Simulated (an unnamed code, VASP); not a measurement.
CaO: VASP beside the unnamed code

The input POSCAR:

```
CaO
1.0
    0.0000000000      2.3975473901      2.3975473901
    2.3975473901      0.0000000000      2.3975473901
    2.3975473901      2.3975473901      0.0000000000
Ca O
1 1
Direct
    0.0000000000      0.0000000000      0.0000000000
    0.5000000000      0.5000000000      0.5000000000
```

The input INCAR.step1:

```
ALGO = Normal
EDIFF = 1E-5
ENCUT = 520
GGA = PE
ISIF = 2
ISMEAR = 0
LASPH = T
LREAL = F
LWAVE = T
NBANDS = 15
NELM = 80
PREC = Accurate
SIGMA = 0.01
```

Contents of INCAR.step2:

```
ALGO = Normal
EDIFF = 1E-7
ENCUT = 520
GGA = PE
HFSCREEN = 0.2079
ISIF = 2
ISMEAR = 0
ISTART = 1
LASPH = T
LCHARG = T
LELF = T
LHFCALC = T
LREAL = F
LVHAR = T
LWAVE = F
NBANDS = 15
NELM = 80
PREC = Accurate
PRECFOCK = Normal
SIGMA = 0.01
```

KPOINTS

```
k-points
0
Gamma
  4 4 4
```

Input for the unnamed code:

```yaml
crystal:
  lattice:
    - [0.0, 2.3975473901, 2.3975473901]
    - [2.3975473901, 0.0, 2.3975473901]
    - [2.3975473901, 2.3975473901, 0.0]
  atoms:
    - { symbol: Ca, position: [0.0, 0.0, 0.0] }
    - { symbol: O, position: [0.5, 0.5, 0.5] }
kpoints:
  mp_grid: { grid: [4, 4, 4] }
hamiltonian:
  xc: hse06
scf:
  occupations: { method: fixed }
  n_extra_bands: 4
output:
  forces: true
  stress: true
  eigenvalues: true
```

Alike in both runs: task single point; functional HSE06; k mesh 4 × 4 × 4; no spin polarisation.

|  | VASP | unnamed code |
| --- | --- | --- |
| version | VASP 6.6.1 | unnamed code |
| potentials or method | VASP PAW PBE potentials, release 64 (Ca_sv, O) | plane waves, PAW |
| plane-wave cutoff (eV) | 520 | 420 |
| occupations | gaussian, width 0.01 eV | fixed |
| valence electrons in the cell | 16 | 16 |

VASP gave:

| Property | Result |
| --- | --- |
| gap on the k mesh at the Fermi level (eV) | 5.29 |
| pressure (GPa) | 1.0 |

What did the unnamed code give for the same quantities?

gap on the k mesh at the Fermi level (eV): 5.31; pressure (GPa): 0.2.

The unnamed code's warnings: stress exchange threshold loose, stress scf threshold loose.

The k mesh is coarse, so the values compare programs but aren't converged.

Time and hardware:

- unnamed code: 3.7 s of wall time on 4 threads of an Arm Neoverse N1, started by `dft run input.yaml --threads 4 --pin off --max-ram 3686MiB --backend cpu --events-out ev --progress --plain --runs-dir out`.

Each run was timed once on a host shared with other jobs, which can slow it. A run may also have computed things that aren't shown. The unnamed code was a development build. These times show the scale of the cost.
